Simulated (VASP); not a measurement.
# Cr in VASP: single point with PBE

Aim: the single point of Cr with PBE.

Program: VASP 6.6.1. These are calculated values, not measurements. Logs are shortened: lines on timing, memory, paths and dates and some standing lists are left out, and cuts for length are marked.

### 1 The cell of the first run

The typed cell holds 2 atoms: a = 3.893 Å, b = 3.893 Å, c = 2.430 Å, α = 36.78°, β = 90.00°, γ = 90.00°.

### 2 Single point, PBE

Input file INCAR:

```
PREC = Accurate
ENCUT = 520
EDIFF = 1E-6
ISMEAR = 0
SIGMA = 0.1
LREAL = False
LASPH = True
NELM = 100
ALGO = Fast
ISIF = 2
LWAVE = False
LCHARG = False
GGA = PE
ISYM = 0
NBANDS = 19
```

Input file KPOINTS:

```
regular mesh
0
Gamma
  9 9 23
```

Input file POSCAR:

```
Cr
1.0
    3.8927055297      0.0000000000      0.0000000000
    0.0000000000      3.8927055238      0.0002138178
    0.0000000000      1.9464342341      1.4551658064
Cr
2
Direct
    0.5000000000      0.5000000000      0.0000000000
    0.0000000000      0.0000000000      0.0000000000
```

Potentials or basis: VASP PAW PBE potentials, release 64 (Cr_pv).

Run with:

```
cat potpaw_PBE.64/Cr_pv/POTCAR > POTCAR
mpirun -np 1 vasp_std > vasp.out
```

OUTCAR:

```text
PREC = Accurate
   ENCUT = 520
   EDIFF = 1E-6
   ISMEAR = 0
   LREAL = False
   LASPH = True
   NELM = 100
   ISIF = 2
   GGA = PE
   ISYM = 0

 ion  position               nearest neighbor table
   1  0.500  0.500  0.000-   2 2.43   2 2.43   2 2.43   2 2.43   2 2.75   2 2.75   2 2.75   2 2.75

   2  0.000  0.000  0.000-   1 2.43   1 2.43   1 2.43   1 2.43   1 2.75   1 2.75   1 2.75   1 2.75

IMPORTANT INFORMATION: All symmetrisations will be switched off!
NOSYMM: (Re-)initialisation of all symmetry stuff for point group C_1.

----------------------------------------------------------------------------------------

                                     Primitive cell

  volume of cell :      22.0487

  direct lattice vectors                    reciprocal lattice vectors
     3.892705530  0.000000000  0.000000000     0.256890739  0.000000000  0.000000000
     0.000000000  3.892705524  0.000213818     0.000000000  0.256909615 -0.343643087
     0.000000000  1.946434234  1.455165806     0.000000000 -0.000037750  0.687257406

  length of vectors
     3.892705530  3.892705530  2.430249730     0.256890739  0.429060743  0.687257407

  position of ions in fractional coordinates (direct lattice)
     0.500000000  0.500000000  0.000000000
     0.000000000  0.000000000  0.000000000

  ion indices of the primitive-cell ions
   primitive index   ion index
                 1           1
                 2           2

----------------------------------------------------------------------------------------

 KPOINTS: regular mesh

Automatic generation of k-mesh.
 Grid dimensions read from file:
 generate k-points for:    9    9   23

 Generating k-lattice:

  Cartesian coordinates                     Fractional coordinates (reciprocal lattice)
     0.028543415  0.000000000  0.000000000     0.111111111  0.000000000  0.000000000
     0.000000000  0.028545513 -0.038182565     0.000000000  0.111111111  0.000000000
     0.000000000 -0.000001641  0.029880757     0.000000000  0.000000000  0.043478261

  Length of vectors
     0.028543415  0.047673416  0.029880757

  Shift w.r.t. Gamma in fractional coordinates (k-lattice)
     0.000000000  0.000000000  0.000000000

 Subroutine IBZKPT returns following result:
 ===========================================

 Found    932 irreducible k-points:

 Following reciprocal coordinates:
            Coordinates               Weight
  0.000000  0.000000  0.000000      1.000000
  0.111111  0.000000  0.000000      2.000000
  0.222222  0.000000  0.000000      2.000000
  0.333333  0.000000  0.000000      2.000000
  0.444444  0.000000  0.000000      2.000000
  0.000000  0.111111  0.000000      2.000000
[... 16 lines left out ...]
  0.444444 -0.222222 -0.000000      2.000000
  0.000000  0.333333  0.000000      2.000000
 [... further k-points ...]
   k-points           NKPTS =    932   k-points in BZ     NKDIM =    932   number of bands    NBANDS=     19
   number of dos      NEDOS =    301   number of ions     NIONS =      2
   total plane-waves  NPLWV =  16200
   dimension x,y,z NGX =    30 NGY =   30 NGZ =   18
   dimension x,y,z NGXF=    60 NGYF=   60 NGZF=   36
   ions per type =               2
   NGX,Y,Z   is equivalent  to a cutoff of  12.81, 12.81, 12.31 a.u.
   NGXF,Y,Z  is equivalent  to a cutoff of  25.62, 25.62, 24.63 a.u.
 SYSTEM =  unknown system
   PREC   = accura    normal or accurate (medium, high low for compatibility)
   ISTART =      0    job   : 0-new  1-cont  2-samecut
   ICHARG =      2    charge: 1-file 2-atom 10-const
   ISPIN  =      1    spin polarized calculation?
   LNONCOLLINEAR =      F non collinear calculations
   LSORBIT =      F    spin-orbit coupling
   LASPH  =      T    aspherical Exc in radial PAW
   ENCUT  =  520.0 eV  38.22 Ry    6.18 a.u.   7.24  7.24  4.52*2*pi/ulx,y,z
   NELM   =    100;   NELMIN=  2; NELMDL= -5     # of ELM steps
   EDIFF  = 0.1E-05   stopping-criterion for ELM
   LREAL  =      F    real-space projection
   EDIFFG = 0.1E-04   stopping-criterion for IOM
   NSW    =      0    number of steps for IOM
   IBRION =     -1    ionic relax: 0-MD 1-quasi-New 2-CG
   NFREE  =      0    steps in history (QN), initial steepest desc. (CG)
   ISIF   =      2    stress and relaxation
   ISYM   =      0    0-nonsym 1-usesym 2-fastsym
   POTIM  = 0.5000    time-step for ionic-motion
   TEBEG  =    0.0;   TEEND  =   0.0 temperature during run
   PSTRESS=    0.0 pullay stress
   NELECT =      24.0000    total number of electrons
   NUPDOWN=      -1.0000    fix difference up-down
   EMIN   =  10.00;   EMAX   =-10.00  energy-range for DOS
   EFERMI =   0.00;   METHOD = LEGACY
   ISMEAR =     0;   SIGMA  =   0.10  broadening in eV -4-tet -1-fermi 0-gaus
   EFERMI_NEDOS =   21; number of points for ismear=-14 and -15
   IALGO  =     68    algorithm
   IMIX   =      4    mixing-type and parameters
     AMIX     =   0.40;   BMIX     =  1.00
     AMIX_MAG =   1.60;   BMIX_MAG =  1.00
  volume/ion in A,a.u.               =      11.02        74.40
  Fermi-wavevector in a.u.,A,eV,Ry     =   1.684033  3.182362 38.585691  2.835968
  Thomas-Fermi vector in A             =   2.767128
   LORBIT       =      0    0 simple, 1 ext, 2 COOP (PROOUT), +10 PAW based schemes
   GGA     = PE    functional components
   LHFCALC =     F    Hartree Fock is set to
   AEXX    =    0.0000 exact exchange contribution
   IVDW    =     0    specifies the selected vdW correction
   LEPSILON=     F    determine dielectric tensor
   LRPA    =     F    only Hartree local field effects (RPA)
 non-spin polarized calculation
 RMM-DIIS sequential band-by-band and
 Gauss-broadening in eV      SIGMA  =   0.10
  energy-cutoff  :      520.00
  volume of cell :       22.05
 maximum number of plane-waves:       615
 NGX is ok and might be reduce to    30
   NGX = 15   NGY = 15   NGZ =  9

 number of electron      24.0000006 magnetization

 Free energy of the ion-electron system (eV)
  ---------------------------------------------------
  ext. energy  EPLUGINS =         0.00000000
  ---------------------------------------------------
  free energy    TOTEN  =       -18.94364294 eV

  energy without entropy =      -18.93743315  energy(sigma->0) =      -18.94053804

 E-fermi :  11.6682     XC(G=0): -13.9466

 val. band max:       11.6675957187   @ k =   0.3333  -0.4444   0.2174
 cond. band min:      11.6686991574   @ k =   0.2222  -0.2222  -0.0435
 fundamental gap:      0.0011034386
 Fermi energy:        11.6681890445

 k-point     1 :       0.0000    0.0000    0.0000
  band No.  band energies     occupation
      1     -32.0495      2.00000
      2     -31.3755      2.00000
      3     -31.0416      2.00000
      4     -31.0165      2.00000
      5     -31.0001      2.00000
      6     -30.9987      2.00000
[... 11 lines left out ...]
     18      14.7244      0.00000
     19      18.7888      0.00000

 k-point     2 :       0.1111    0.0000    0.0000
  band No.  band energies     occupation
      1     -32.0195      2.00000
      2     -31.3649      2.00000
      3     -31.0403      2.00000
      4     -31.0335      2.00000
      5     -31.0275      2.00000
      6     -30.9999      2.00000
[... 11 lines left out ...]
     18      14.5589      0.00000
     19      18.7884      0.00000

 k-point     3 :       0.2222    0.0000    0.0000
  band No.  band energies     occupation
      1     -31.9326      2.00000
      2     -31.3343      2.00000
      3     -31.1291      2.00000
      4     -31.0593      2.00000
      5     -31.0365      2.00000
      6     -31.0036      2.00000
[... 11 lines left out ...]
     18      14.1038      0.00000
     19      18.7897      0.00000

 k-point     4 :       0.3333    0.0000    0.0000
  band No.  band energies     occupation
      1     -31.7978      2.00000
      2     -31.2872      2.00000
      3     -31.2736      2.00000
      4     -31.1077      2.00000
      5     -31.0308      2.00000
      6     -31.0093      2.00000
[... 11 lines left out ...]
     18      13.4587      0.00000
     19      18.7896      0.00000

 k-point     5 :       0.4444    0.0000    0.0000
  band No.  band energies     occupation
      1     -31.6299      2.00000
      2     -31.4479      2.00000
      3     -31.2291      2.00000
      4     -31.1667      2.00000
      5     -31.0238      2.00000
      6     -31.0161      2.00000
[... 11 lines left out ...]
     18      12.9780      0.00000
     19      18.7900      0.00000

 k-point     6 :       0.0000    0.1111    0.0000
  band No.  band energies     occupation
      1     -32.0083      2.00000
      2     -31.4104      2.00000
      3     -31.1053      2.00000
      4     -31.0840      2.00000
      5     -31.0215      2.00000
      6     -31.0132      2.00000
[... 11 lines left out ...]
     18      16.0394      0.00000
     19      18.7854      0.00000

 k-point     7 :       0.1111    0.1111    0.0000
  band No.  band energies     occupation
      1     -31.9836      2.00000
      2     -31.3970      2.00000
      3     -31.1377      2.00000
      4     -31.0825      2.00000
      5     -31.0365      2.00000
      6     -31.0085      2.00000
[... 11 lines left out ...]
     18      15.6979      0.00000
     19      18.7884      0.00000

 k-point     8 :       0.1111   -0.1111   -0.0000
  band No.  band energies     occupation
      1     -31.9836      2.00000
      2     -31.3970      2.00000
      3     -31.1377      2.00000
      4     -31.0825      2.00000
      5     -31.0365      2.00000
      6     -31.0084      2.00000
[... 256 lines left out ...]
 k-point    20 :       0.3333    0.2222    0.0000
  band No.  band energies     occupation
      1     -31.8348      2.00000
      2     -31.5651      2.00000
      3     -31.3539      2.00000
      4     -31.1575      2.00000
      5     -31.1133      2.00000
      6     -31.0251      2.00000
[... 11 lines left out ...]
     18      15.2482      0.00000
     19      18.7889      0.00000

 k-point    21 :       0.3333   -0.2222   -0.0000
  band No.  band energies     occupation
      1     -31.8349      2.00000
      2     -31.5651      2.00000
      3     -31.3539      2.00000
      4     -31.1576      2.00000
      5     -31.1133      2.00000
      6     -31.0250      2.00000
[... 11 lines left out ...]
     18      15.2482      0.00000
     19      18.7885      0.00000

 k-point    22 :       0.4444    0.2222    0.0000
  band No.  band energies     occupation
      1     -31.7661      2.00000
      2     -31.6727      2.00000
      3     -31.2650      2.00000
      4     -31.1985      2.00000
      5     -31.0910      2.00000
      6     -31.0584      2.00000
[... 11 lines left out ...]
     18      14.1673      0.00000
     19      18.7876      0.00000

 k-point    23 :       0.4444   -0.2222   -0.0000
  band No.  band energies     occupation
      1     -31.7661      2.00000
      2     -31.6727      2.00000
      3     -31.2650      2.00000
      4     -31.1985      2.00000
      5     -31.0910      2.00000
      6     -31.0584      2.00000
[... 11 lines left out ...]
     18      14.1673      0.00000
     19      18.7894      0.00000

 k-point    24 :       0.0000    0.3333    0.0000
  band No.  band energies     occupation
      1     -31.7393      2.00000
      2     -31.7247      2.00000
      3     -31.6297      2.00000
      4     -31.1975      2.00000
      5     -31.1407      2.00000
      6     -31.0551      2.00000
[... 11 lines left out ...]
     18      20.5542      0.00000
     19      20.8819      0.00000

 [... further k-points ...]
[... 5 lines left out ...]
  --------------------------------------------------------------------------------------
  -------------------------------------------------------------------------------------
  Total        2.7990925      2.7907331     -0.0487519     -0.0002236     -0.0050631      0.0001360
  in kB      203.3968225    202.7893798     -3.5425667     -0.0162515     -0.3679143      0.0098824
  external PRESSURE =     134.2145452 kB  Pullay stress =       0.0000000 kB

 VOLUME and BASIS-vectors are now :
 -----------------------------------------------------------------------------
  energy-cutoff  :      520.00
  volume of cell :       22.05
      direct lattice vectors                 reciprocal lattice vectors
     3.892705530  0.000000000  0.000000000     0.256890739  0.000000000  0.000000000
     0.000000000  3.892705524  0.000213818     0.000000000  0.256909615 -0.343643087
     0.000000000  1.946434234  1.455165806     0.000000000 -0.000037750  0.687257406

 POSITION                                       TOTAL-FORCE (eV/Angst)
 -----------------------------------------------------------------------------------
      1.94635      1.94635      0.00011         0.000008      0.000011      0.000006
      0.00000      0.00000      0.00000        -0.000008     -0.000011     -0.000006
 -----------------------------------------------------------------------------------
    total drift:                                0.000000     -0.000012      0.000003

  FREE ENERGIE OF THE ION-ELECTRON SYSTEM (eV)
  ---------------------------------------------------
  free  energy   TOTEN  =       -18.9436429441 eV

  energy  without entropy=      -18.9374331450  energy(sigma->0) =      -18.94053804
```

Run time: 5.1 min. Hardware: 1 thread of Intel Xeon Platinum 8488C (Sapphire Rapids), shared host; peak memory 0.4 GiB.

Results:

```yaml
Free_energy: -18.9436 eV
Pressure: 13.4 GPa
Band_gap_on_the_k_mesh: zero (bands 12 and 13 overlap by 2.35 eV)
```

Levels at points of the mesh, in eV from the Fermi level:
```
           k point  band 9  band 10  band 11  band 12  band 13  band 14  band 15  band 16
(0.00, 0.00, 0.00)   -3.00    -1.12    -1.12    -0.66     0.92     1.41     1.54     1.59
```

Caveat: the stress differs along the axes, from -0 to 20 GPa; the run has no spin polarisation.
